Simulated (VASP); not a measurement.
# Ge (Fd-3m) in VASP: a series of runs, part 2 of 2

VASP 6.6.1. Earlier steps stand in the parts before.

**4. Electric field gradients, PBE (volume scaled by 0.97)**

Input file INCAR:

```
SYSTEM = Ge
PREC     = Accurate       ! precision mode
ENCUT    = 520            ! plane-wave cutoff, eV
EDIFF    = 1E-8           ! SCF threshold, eV
ISMEAR   = -1             ! smearing method
SIGMA    = 0.05           ! smearing width, eV
LREAL    = .FALSE.        ! projectors in reciprocal space
LASPH    = .TRUE.         ! aspherical terms in the spheres
NELM     = 60             ! most SCF steps
ALGO     = Normal         ! electronic algorithm
ISIF     = 2              ! what is computed and relaxed
LWAVE    = .FALSE.        ! write WAVECAR
LCHARG   = .FALSE.        ! write CHGCAR
GGA      = PE             ! functional
LEFG     = .TRUE.       
NBANDS   = 21             ! bands
```

Input file KPOINTS:

```
regular mesh
0
G
  11 11 11
  0 0 0
```

Input file POSCAR:

```
Ge
1.0
    0.0000000000      2.8516016542      2.8516016542
    2.8516016542      0.0000000000      2.8516016542
    2.8516016542      2.8516016542      0.0000000000
Ge
2
Direct
    0.0000000000      0.0000000000      0.0000000000
    0.2500000000      0.2500000000      0.2500000000
```

Potentials or basis: VASP PAW PBE potentials, release 64 (Ge_d).

On the command line:

```sh
cat potpaw_PBE.64/Ge_d/POTCAR > POTCAR
mpirun -np 1 vasp_std > vasp.out
```

OUTCAR:

```text
SYSTEM = Ge
   PREC = Accurate
   ENCUT = 520
   EDIFF = 1E-8
   ISMEAR = -1
   LREAL = .FALSE.
   LASPH = .TRUE.
   NELM = 60
   ISIF = 2
   GGA = PE

 ion  position               nearest neighbor table
   1  0.000  0.000  0.000-   2 2.47   2 2.47   2 2.47   2 2.47
   2  0.250  0.250  0.250-   1 2.47   1 2.47   1 2.47   1 2.47

  LATTYP: Found a face centered cubic cell.
 ALAT       =     5.7032033084

  Lattice vectors:

 A1 = (   0.0000000000,   2.8516016542,   2.8516016542)
 A2 = (   2.8516016542,   0.0000000000,   2.8516016542)
 A3 = (   2.8516016542,   2.8516016542,   0.0000000000)

Analysis of symmetry for initial positions (statically):
=====================================================================
 Subroutine PRICEL returns:
 Original cell was already a primitive cell.

 Routine SETGRP: Setting up the symmetry group for a
 face centered cubic supercell.

 Subroutine GETGRP returns: Found 48 space group operations
 (whereof 24 operations were pure point group operations)
 out of a pool of 48 trial point group operations.

The static configuration has the point symmetry T_d .
 The point group associated with its full space group is O_h .

Analysis of symmetry for dynamics (positions and initial velocities):
=====================================================================
 Subroutine PRICEL returns:
 Original cell was already a primitive cell.

 Routine SETGRP: Setting up the symmetry group for a
 face centered cubic supercell.

 Subroutine GETGRP returns: Found 48 space group operations
 (whereof 24 operations were pure point group operations)
 out of a pool of 48 trial point group operations.

The dynamic configuration has the point symmetry T_d .
 The point group associated with its full space group is O_h .

 Subroutine INISYM returns: Found 48 space group operations
 (whereof 24 operations are pure point group operations),
 and found     1 'primitive' translations

----------------------------------------------------------------------------------------

                                     Primitive cell

  volume of cell :      46.3764

  direct lattice vectors                    reciprocal lattice vectors
     0.000000000  2.851601654  2.851601654    -0.175340058  0.175340058  0.175340058
     2.851601654  0.000000000  2.851601654     0.175340058 -0.175340058  0.175340058
     2.851601654  2.851601654  0.000000000     0.175340058  0.175340058 -0.175340058

  length of vectors
     4.032773734  4.032773734  4.032773734     0.303697889  0.303697889  0.303697889

  position of ions in fractional coordinates (direct lattice)
     0.000000000  0.000000000  0.000000000
     0.250000000  0.250000000  0.250000000

  ion indices of the primitive-cell ions
   primitive index   ion index
                 1           1
                 2           2

----------------------------------------------------------------------------------------

 KPOINTS: regular mesh

[... 66 lines left out ...]
   NELM   =     60;   NELMIN=  2; NELMDL= -5     # of ELM steps
   EDIFF  = 0.1E-07   stopping-criterion for ELM
   LREAL  =      F    real-space projection
   EDIFFG = 0.1E-06   stopping-criterion for IOM
   NSW    =      0    number of steps for IOM
   IBRION =     -1    ionic relax: 0-MD 1-quasi-New 2-CG
   NFREE  =      0    steps in history (QN), initial steepest desc. (CG)
   ISIF   =      2    stress and relaxation
   ISYM   =      2    0-nonsym 1-usesym 2-fastsym
   POTIM  = 0.5000    time-step for ionic-motion
   TEBEG  =    0.0;   TEEND  =   0.0 temperature during run
   PSTRESS=    0.0 pullay stress
   NELECT =      28.0000    total number of electrons
   NUPDOWN=      -1.0000    fix difference up-down
   EMIN   =  10.00;   EMAX   =-10.00  energy-range for DOS
   EFERMI =   0.00;   METHOD = LEGACY
   ISMEAR =    -1;   SIGMA  =   0.05  broadening in eV -4-tet -1-fermi 0-gaus
   EFERMI_NEDOS =   21; number of points for ismear=-14 and -15
   IALGO  =     38    algorithm
   IMIX   =      4    mixing-type and parameters
     AMIX     =   0.40;   BMIX     =  1.00
     AMIX_MAG =   1.60;   BMIX_MAG =  1.00
  volume/ion in A,a.u.               =      23.19       156.48
  Fermi-wavevector in a.u.,A,eV,Ry     =   1.383658  2.614734 26.048470  1.914509
  Thomas-Fermi vector in A             =   2.508235
   LORBIT       =      0    0 simple, 1 ext, 2 COOP (PROOUT), +10 PAW based schemes
   GGA     = PE    functional components
   LHFCALC =     F    Hartree Fock is set to
   AEXX    =    0.0000 exact exchange contribution
   IVDW    =     0    specifies the selected vdW correction
   LEPSILON=     F    determine dielectric tensor
   LRPA    =     F    only Hartree local field effects (RPA)
 non-spin polarized calculation
  energy-cutoff  :      520.00
  volume of cell :       46.38
 maximum number of plane-waves:      1273
 NGX is ok and might be reduce to    30
   NGX = 15   NGY = 15   NGZ = 15

 number of electron      28.0000002 magnetization

 Free energy of the ion-electron system (eV)
  ---------------------------------------------------
  ext. energy  EPLUGINS =         0.00000000
  ---------------------------------------------------
  free energy    TOTEN  =        -9.02714877 eV

  energy without entropy =       -9.02660218  energy(sigma->0) =       -9.02687548

 E-fermi :   4.7753     XC(G=0):  -9.8115

 val. band max:        4.7612383694   @ k =   0.0000   0.0000   0.0000
 cond. band min:       4.8908615912   @ k =   0.4545   0.0000   0.0000
 fundamental gap:      0.1296232219
 Fermi energy:         4.7753065323

 k-point     1 :       0.0000    0.0000    0.0000
  band No.  band energies     occupation
      1     -20.0212      2.00000
      2     -20.0212      2.00000
      3     -20.0212      2.00000
      4     -19.9868      2.00000
      5     -19.9868      2.00000
      6     -19.7889      2.00000
[... 565 lines left out ...]
     20      14.2860      0.00000
     21      14.4580      0.00000

 [... further k-points ...]
[... 5 lines left out ...]
  --------------------------------------------------------------------------------------
  -------------------------------------------------------------------------------------
  Total        0.5427082      0.5427082      0.5427082      0.0000000      0.0000000      0.0000000
  in kB       18.7490999     18.7490999     18.7490999      0.0000000      0.0000000      0.0000000
  external PRESSURE =      18.7490999 kB  Pullay stress =       0.0000000 kB

 VOLUME and BASIS-vectors are now :
 -----------------------------------------------------------------------------
  energy-cutoff  :      520.00
  volume of cell :       46.38
      direct lattice vectors                 reciprocal lattice vectors
     0.000000000  2.851601654  2.851601654    -0.175340058  0.175340058  0.175340058
     2.851601654  0.000000000  2.851601654     0.175340058 -0.175340058  0.175340058
     2.851601654  2.851601654  0.000000000     0.175340058  0.175340058 -0.175340058

 POSITION                                       TOTAL-FORCE (eV/Angst)
 -----------------------------------------------------------------------------------
      0.00000      0.00000      0.00000         0.000000      0.000000     -0.000000
      1.42580      1.42580      1.42580        -0.000000     -0.000000      0.000000
 -----------------------------------------------------------------------------------
    total drift:                                0.000000      0.000000      0.000000

  FREE ENERGIE OF THE ION-ELECTRON SYSTEM (eV)
  ---------------------------------------------------
  free  energy   TOTEN  =        -9.0271487703 eV

  energy  without entropy=       -9.0266021803  energy(sigma->0) =       -9.02687548

 Electric field gradients (V/A^2)
---------------------------------------------------------------------
 ion       V_xx      V_yy      V_zz      V_xy      V_xz      V_yz
---------------------------------------------------------------------
   1      -0.000     0.000     0.000     0.004     0.004     0.004
   2      -0.000     0.000     0.000     0.004     0.004     0.004
---------------------------------------------------------------------

 Electric field gradients after diagonalization (V/A^2)
 (convention: |V_zz| > |V_xx| > |V_yy|)
----------------------------------------------------------------------
 ion       V_xx      V_yy      V_zz     asymmetry (V_yy - V_xx)/ V_zz
----------------------------------------------------------------------
   1      -0.004    -0.004     0.009       0.000
   2      -0.004    -0.004     0.009       0.000
----------------------------------------------------------------------

           NMR quadrupolar parameters

 Cq : quadrupolar parameter    Cq=e*Q*V_zz/h
 eta: asymmetry parameters     (V_yy - V_xx)/ V_zz
 Q  : nuclear electric quadrupole moment in mb (millibarn)
----------------------------------------------------------------------
 ion       Cq(MHz)       eta       Q (mb)
----------------------------------------------------------------------
   1       0.000       0.000       1.000
   2       0.000       0.000       1.000
----------------------------------------------------------------------
```

Run time: 25 s. Hardware: 1 thread of Intel Xeon 6975P-C (Granite Rapids), shared host; peak memory 0.19 GiB.

What came out:

- Free energy: -9.0271 eV
- Pressure: 1.9 GPa
- Band gap on the k mesh: zero (filled and empty bands touch)

Levels at points of the mesh, in eV from the Fermi level:
```
           k point  band 10  band 11  band 12  band 13  band 14  band 15  band 16  band 17  band 18  band 19
(0.00, 0.00, 0.00)   -24.55   -12.61    -0.20    -0.01    -0.01    -0.01     2.53     2.53     2.53     6.35
```

Caveat: the cell differs from its parent crystal (volume scaled by 0.97); without QUAD_EFG the Cq values of the log hold for a quadrupole moment of 1 mb, not for the nuclei.

**5. Electric field gradients, PBE**

This run uses another cell than the first one, of 23.91 Å³/atom, 1.063 times its volume.

Input file INCAR:

```
PREC     = Accurate       # precision mode
ENCUT    = 520            # plane-wave cutoff, eV
EDIFF    = 1E-8           # SCF threshold, eV
ISMEAR   = -1             # smearing method
SIGMA    = 0.05           # smearing width, eV
LREAL    = F              # projectors in reciprocal space
LASPH    = T              # aspherical terms in the spheres
NELM     = 100            # most SCF steps
ALGO     = Normal         # electronic algorithm
ISIF     = 2              # what is computed and relaxed
LWAVE    = F              # write WAVECAR
LCHARG   = F              # write CHGCAR
GGA      = PE             # functional
LEFG     = T            
NBANDS   = 21             # bands
```

Input file KPOINTS:

```
regular mesh
0
Gamma
  11 11 11
```

Input file POSCAR:

```
Ge
1.0
    0.0000000000      2.8807016401      2.8807016401
    2.8807016401      0.0000000000      2.8807016401
    2.8807016401      2.8807016401      0.0000000000
Ge
2
Direct
    0.0000000000      0.0000000000      0.0000000000
    0.2500000000      0.2500000000      0.2500000000
```

Potentials or basis: VASP PAW PBE potentials, release 64 (Ge_d).

On the command line:

```sh
cat potpaw_PBE.64/Ge_d/POTCAR > POTCAR
mpirun -np 1 vasp_std > vasp.out
```

OUTCAR:

```text
PREC = Accurate
   ENCUT = 520
   EDIFF = 1E-8
   ISMEAR = -1
   LREAL = F
   LASPH = T
   NELM = 100
   ISIF = 2
   GGA = PE

 ion  position               nearest neighbor table
   1  0.000  0.000  0.000-   2 2.49   2 2.49   2 2.49   2 2.49
   2  0.250  0.250  0.250-   1 2.49   1 2.49   1 2.49   1 2.49

  LATTYP: Found a face centered cubic cell.
 ALAT       =     5.7614032802

  Lattice vectors:

 A1 = (   0.0000000000,   2.8807016401,   2.8807016401)
 A2 = (   2.8807016401,   0.0000000000,   2.8807016401)
 A3 = (   2.8807016401,   2.8807016401,   0.0000000000)

Analysis of symmetry for initial positions (statically):
=====================================================================
 Subroutine PRICEL returns:
 Original cell was already a primitive cell.

 Routine SETGRP: Setting up the symmetry group for a
 face centered cubic supercell.

 Subroutine GETGRP returns: Found 48 space group operations
 (whereof 24 operations were pure point group operations)
 out of a pool of 48 trial point group operations.

The static configuration has the point symmetry T_d .
 The point group associated with its full space group is O_h .

Analysis of symmetry for dynamics (positions and initial velocities):
=====================================================================
 Subroutine PRICEL returns:
 Original cell was already a primitive cell.

 Routine SETGRP: Setting up the symmetry group for a
 face centered cubic supercell.

 Subroutine GETGRP returns: Found 48 space group operations
 (whereof 24 operations were pure point group operations)
[... 147 lines left out ...]

  energy without entropy =       -9.03461910  energy(sigma->0) =       -9.03505521

 E-fermi :   4.4539     XC(G=0):  -9.6693

 val. band max:        4.2957909513   @ k =   0.0909   0.0000   0.0000
 cond. band min:       4.4761768195   @ k =   0.0000   0.0000   0.0000
 fundamental gap:      0.1803858682
 Fermi energy:         4.4539270534

 k-point     1 :       0.0000    0.0000    0.0000
  band No.  band energies     occupation
      1     -20.2695      2.00000
      2     -20.2695      2.00000
      3     -20.2695      2.00000
      4     -20.2374      2.00000
      5     -20.2374      2.00000
      6     -20.0545      2.00000
[... 565 lines left out ...]
     20      13.8582      0.00000
     21      14.0113      0.00000

 [... further k-points ...]
[... 5 lines left out ...]
  --------------------------------------------------------------------------------------
  -------------------------------------------------------------------------------------
  Total       -0.0131837     -0.0131837     -0.0131837     -0.0000000      0.0000000     -0.0000000
  in kB       -0.4417985     -0.4417985     -0.4417985     -0.0000000      0.0000000     -0.0000000
  external PRESSURE =      -0.4417985 kB  Pullay stress =       0.0000000 kB

 VOLUME and BASIS-vectors are now :
 -----------------------------------------------------------------------------
  energy-cutoff  :      520.00
  volume of cell :       47.81
      direct lattice vectors                 reciprocal lattice vectors
     0.000000000  2.880701640  2.880701640    -0.173568825  0.173568825  0.173568825
     2.880701640  0.000000000  2.880701640     0.173568825 -0.173568825  0.173568825
     2.880701640  2.880701640  0.000000000     0.173568825  0.173568825 -0.173568825

 POSITION                                       TOTAL-FORCE (eV/Angst)
 -----------------------------------------------------------------------------------
      0.00000      0.00000      0.00000        -0.000000     -0.000000     -0.000000
      1.44035      1.44035      1.44035         0.000000      0.000000      0.000000
 -----------------------------------------------------------------------------------
    total drift:                                0.000000     -0.000000      0.000000

  FREE ENERGIE OF THE ION-ELECTRON SYSTEM (eV)
  ---------------------------------------------------
  free  energy   TOTEN  =        -9.0354913110 eV

  energy  without entropy=       -9.0346191024  energy(sigma->0) =       -9.03505521

 Electric field gradients (V/A^2)
---------------------------------------------------------------------
 ion       V_xx      V_yy      V_zz      V_xy      V_xz      V_yz
---------------------------------------------------------------------
   1      -0.000     0.000    -0.000     0.005     0.005     0.005
   2      -0.000     0.000    -0.000     0.005     0.005     0.005
---------------------------------------------------------------------

 Electric field gradients after diagonalization (V/A^2)
 (convention: |V_zz| > |V_xx| > |V_yy|)
----------------------------------------------------------------------
 ion       V_xx      V_yy      V_zz     asymmetry (V_yy - V_xx)/ V_zz
----------------------------------------------------------------------
   1      -0.005    -0.005     0.009       0.000
   2      -0.005    -0.005     0.009       0.000
----------------------------------------------------------------------

           NMR quadrupolar parameters

 Cq : quadrupolar parameter    Cq=e*Q*V_zz/h
 eta: asymmetry parameters     (V_yy - V_xx)/ V_zz
 Q  : nuclear electric quadrupole moment in mb (millibarn)
----------------------------------------------------------------------
 ion       Cq(MHz)       eta       Q (mb)
----------------------------------------------------------------------
   1       0.000       0.000       1.000
   2       0.000       0.000       1.000
----------------------------------------------------------------------
```

It took 25 s on 1 thread of Intel Xeon 6975P-C (Granite Rapids), shared host; peak memory 0.18 GiB.

Results:

```yaml
Free_energy: -9.0355 eV
Pressure: 0.0 GPa
Band_gap_on_the_k_mesh: zero (filled and empty bands touch)
```

Levels at points of the mesh, in eV from the Fermi level:
| k point | band 10 | band 11 | band 12 | band 13 | band 14 | band 15 | band 16 | band 17 | band 18 | band 19 |
| --- | --- | --- | --- | --- | --- | --- | --- | --- | --- | --- |
| (0.00, 0.00, 0.00) | -24.50 | -12.35 | -0.43 | 0.02 | 0.02 | 0.02 | 2.55 | 2.55 | 2.55 | 6.32 |

Caveat: without QUAD_EFG the Cq values of the log hold for a quadrupole moment of 1 mb, not for the nuclei.

**6. Summary**

| cell | gap on the mesh (eV) | pressure (GPa) |
| --- | --- | --- |
| a = 3.991 Å, angles 60.0°, 2 atoms | 0.10 | 4.1 |
| a = 4.033 Å, angles 60.0°, 2 atoms | none | 1.9 |
| a = 4.074 Å, angles 60.0°, 2 atoms | none | 0.0 |

Alike in all rows: task electric field gradients; level PBE; potentials or basis VASP PAW PBE potentials, release 64 (Ge_d); no spin polarisation; k mesh 11 × 11 × 11; cutoff (eV) 520; smearing fermi-dirac 0.05 eV.

Absolute energies hang on the potentials; compare differences alone.
